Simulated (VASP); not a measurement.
## Zr: single point with PBE

Crystal: Zr.

```
CELL_PARAMETERS angstrom
-1.74249 1.74249 1.74249
1.74249 -1.74249 1.74249
1.74249 1.74249 -1.74249
ATOMIC_POSITIONS crystal
Zr 0.00000 0.00000 0.00000
```

This cell differs from its parent crystal: strained.

- Program: VASP 6.6.1
- Task: single point
- Functional: PBE
- Potentials or basis: VASP PAW PBE potentials, release 64 (Zr_sv)
- Cutoff: 500 eV
- k mesh: 16 × 16 × 16
- Occupations: gaussian, width 0.1 eV
- Spin: no spin polarisation
- Dipole correction: no
- Further INCAR settings: ALGO = Normal; EDIFF = 1e-06; NBANDS = 12

| Item | Value |
| --- | --- |
| Pressure | 7.6 GPa |
| Band gap on the k mesh | zero (bands 6 and 7 overlap by 1.96 eV) |

Levels at points of the mesh, in eV from the Fermi level:
| k point | band 2 | band 3 | band 4 | band 5 | band 6 | band 7 | band 8 | band 9 | band 10 | band 11 |
| --- | --- | --- | --- | --- | --- | --- | --- | --- | --- | --- |
| (0.00, 0.00, 0.00) | -25.66 | -25.66 | -25.66 | -5.49 | 1.18 | 1.18 | 1.18 | 3.91 | 3.91 | 12.71 |
| (0.50, 0.00, 0.00) | -26.96 | -26.06 | -25.67 | -3.05 | -0.83 | 2.04 | 3.96 | 4.70 | 7.07 | 10.36 |
| (0.50, 0.50, 0.50) | -26.54 | -26.54 | -26.54 | -2.94 | -2.94 | 6.28 | 6.28 | 6.28 | 8.17 | 8.17 |

Run time: 39 s on 1 thread of Intel Xeon 8259CL, on a shared host, peak memory 0.16 GiB.

Caveat: the cell differs from its parent crystal (strained); the cell stands under pressure.
